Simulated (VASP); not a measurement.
Here is a VASP 6.6.1 calculation.

The input INCAR:

```
SYSTEM = Mg
PREC = Accurate
ENCUT = 600
EDIFF = 1E-8
ISMEAR = -1
SIGMA = 0.1
LREAL = .FALSE.
LASPH = .TRUE.
NELM = 100
ALGO = Normal
ISIF = 3
LWAVE = .FALSE.
LCHARG = .FALSE.
IBRION = 6
NFREE = 2
POTIM = 0.015
NSW = 1
```

Contents of KPOINTS:

```
regular mesh
0
G
  16 16 8
  0 0 0
```

The input POSCAR:

```
Mg
1.0
    2.8554662995      0.0000000000      0.0000000000
   -1.4277331498      2.4729063550      0.0000000000
    0.0000000000      0.0000000000      4.6019003280
Mg
2
Direct
    0.3333333333      0.6666666667      0.2500000000
    0.6666666667      0.3333333333      0.7500000000
```

Potentials or basis: VASP PAW LDA potentials, release 64 (Mg).

Command:

```bash
$ cat potpaw_LDA.64/Mg/POTCAR > POTCAR
$ mpirun -np 1 vasp_std > vasp.out
```

Task: Predict the Voigt bulk modulus.

Result: 110 GPa.

Task: Predict the highest phonon frequency at Γ.

Result: 401 cm⁻¹.

Clamped-ion elastic tensor (GPa):
```
175  86  69   0   0   0
 86 175  69   0   0   0
 69  69 193   0   0   0
  0   0   0  43   0   0
  0   0   0   0  43   0
  0   0   0   0   0  45
```

On the elastic constants: the cell is under a pressure of 19.8 GPa, the mean of the first three numbers on the first "in kB" line of OUTCAR. VASP's IBRION = 6 tables leave the pressure out of the nine constants of the upper-left block (C11, C12, …, C33). This is a convention, and it matters only for a stressed cell: the moduli and the test of stability need the slopes of stress against strain, which include it. So 19.8 GPa was added to those nine, and the others, such as C44, are unchanged. That makes C11 155 GPa in place of 135, and the Voigt bulk modulus 110 GPa in place of 90.

Caveat: the cell is under stress, which shifts elastic constants.

The LDA elastic-constant run behind this (2 atoms in its input) needed 11 min of wall time on one MPI rank of virtual AMD Turin. The host was shared, so the time is rough.
